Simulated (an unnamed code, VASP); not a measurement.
**One calculation of SiO2, two programs**

Contents of INCAR:

```
PREC = Accurate
ENCUT = 520
EDIFF = 1E-7
ISMEAR = -1
SIGMA = 0.02
LREAL = False
LASPH = True
NELM = 100
ALGO = Normal
ISIF = 2
LWAVE = False
LCHARG = True
GGA = PE
LELF = True
LVHAR = True
NBANDS = 15
```

KPOINTS

```
Automatic mesh
0
Gamma
  10 10 10
```

Contents of POSCAR:

```
SiO2
1.0
    0.0000000000      2.3493018701      2.3493018701
    2.3493018701      0.0000000000      2.3493018701
    2.3493018701      2.3493018701      0.0000000000
Si O
1 2
Direct
    0.0000000000      0.0000000000      0.0000000000
    0.2500000000      0.2500000000      0.2500000000
    0.7500000000      0.7500000000      0.7500000000
```

Input for the unnamed code:

```yaml
crystal:
  lattice:
    - [0.0, 2.3493018701, 2.3493018701]
    - [2.3493018701, 0.0, 2.3493018701]
    - [2.3493018701, 2.3493018701, 0.0]
  atoms:
    - { symbol: Si, position: [0.0, 0.0, 0.0] }
    - { symbol: O, position: [0.25, 0.25, 0.25] }
    - { symbol: O, position: [0.75, 0.75, 0.75] }
kpoints:
  mp_grid: { grid: [10, 10, 10] }
  band_path:
    path:
      - [0.0, 0.0, 0.0]
      - [0.5, 0.0, 0.5]
      - [0.625, 0.25, 0.625]
      - [0.375, 0.375, 0.75]
      - [0.5, 0.5, 0.5]
      - [0.5, 0.25, 0.75]
    npoints: 1
hamiltonian:
  xc: pbe
scf:
  occupations: { method: fermi_dirac, width: 0.02 }
  n_extra_bands: 4
output:
  forces: true
  stress: true
  eigenvalues: true
```

Change from the starting cell: hydrostatic strain +3.8%.

Alike in both runs: task single point; functional PBE; k mesh 10 × 10 × 10; occupations fermi-dirac, width 0.02 eV; no spin polarisation.

```csv
,VASP,unnamed code
version,VASP 6.6.1,unnamed code
potentials or method,"VASP PAW PBE potentials, release 64 (Si, O)","plane waves, PAW"
plane-wave cutoff (eV),520,420
valence electrons in the cell,16,16
```

VASP gave:

| Item | Value |
| --- | --- |
| gap on the k mesh at the Fermi level (eV) | 0.80 |
| pressure (GPa) | -16.9 |

Estimate the unnamed code's values.

gap on the k mesh at the Fermi level (eV): 0.82; pressure (GPa): -17.2.
